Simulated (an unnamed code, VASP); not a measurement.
NbRu3 in VASP and in the unnamed code

INCAR

```
PREC     = Accurate       # precision mode
ENCUT    = 520            # plane-wave cutoff, eV
EDIFF    = 1E-8           # SCF threshold, eV
ISMEAR   = -1             # smearing method
SIGMA    = 0.05           # smearing width, eV
LREAL    = False          # projectors in reciprocal space
LASPH    = True           # aspherical terms in the spheres
NELM     = 80             # most SCF steps
ALGO     = Normal         # electronic algorithm
ISIF     = 2              # what is computed and relaxed
LWAVE    = False          # write WAVECAR
LCHARG   = False          # write CHGCAR
GGA      = CA             # functional
LEFG     = True         
NBANDS   = 36             # bands
```

KPOINTS

```
Automatic mesh
0
Gamma
  9 9 9
```

File POSCAR:

```
NbRu3
1.0
    3.9576000000      0.0000000000      0.0000000000
    0.0000000000      3.9576000000      0.0000000000
    0.0000000000      0.0000000000      3.8800000000
Nb Ru
1 3
Direct
    0.0000000000      0.0000000000      0.0000000000
    0.0000000000      0.5000000000      0.5000000000
    0.5000000000      0.0000000000      0.5000000000
    0.5000000000      0.5000000000      0.0000000000
```

Input for the unnamed code:

```yaml
crystal:
  lattice:
    - [3.9576, 0.0, 0.0]
    - [0.0, 3.9576, 0.0]
    - [0.0, 0.0, 3.88]
  atoms:
    - { symbol: Nb, position: [0.0, 0.0, 0.0] }
    - { symbol: Ru, position: [0.0, 0.5, 0.5] }
    - { symbol: Ru, position: [0.5, 0.0, 0.5] }
    - { symbol: Ru, position: [0.5, 0.5, 0.0] }
kpoints:
  mp_grid: { grid: [9, 9, 9] }
scf:
  occupations: { method: fermi_dirac, width: 0.05 }
hamiltonian:
  xc: lda
  pseudopotentials: { kind: paw }
output:
  forces: true
  stress: true
  eigenvalues: true
  efg: { contact_densities: true }
  write_density: true
  write_potential: true
  elf: true
  volumetric_format: npy
```

Change from the starting cell: equal xx and yy strain of +2 %, PAW files.

Alike in both runs: task electric field gradients; functional LDA; k mesh 9 × 9 × 9; occupations fermi-dirac, width 0.05 eV; no spin polarisation.

|  | VASP | unnamed code |
| --- | --- | --- |
| version | VASP 6.6.1 | unnamed code |
| potentials or method | VASP PAW LDA potentials, release 64 (Nb_sv, Ru_pv) | PAW with the unnamed code's default frozen-core files, scalar-relativistic |
| plane-wave cutoff (eV) | 520 | 420 |
| valence electrons in the cell | 55 | 61 |

The unnamed code gave:

| Property | Result |
| --- | --- |
| pressure (GPa) | -20.7 |
| traceless stress, the component that is largest in VASP (GPa) | 1.83 |
| size of Vzz on the site where it differs most (V/Å²) | 10.1 |

**Question.** What did VASP give for the same quantities?

**Answer.** Pressure (GPa): -20.3; traceless stress, the component that is largest in VASP (GPa): 1.83; size of Vzz on the site where it differs most (V/Å²): 1.0.

LDA's correlation is that of Perdew and Zunger in VASP and of Perdew and Wang (1992) in the unnamed code. VASP's potentials hold 55 valence electrons a cell and the unnamed code's 61, so a difference there can come from the potentials and not from the codes.

Time and hardware:

- unnamed code: 14 s of wall time on 1 thread of an Arm Neoverse V1, started by `dft run input.yaml --threads 1 --pin off --max-ram 4096MiB --backend cpu --events-out ev --progress --plain --runs-dir out`.

Each time is that of a single run on a host shared with other jobs, which can slow it. A run may also have computed things that aren't shown. The unnamed code was a development build.
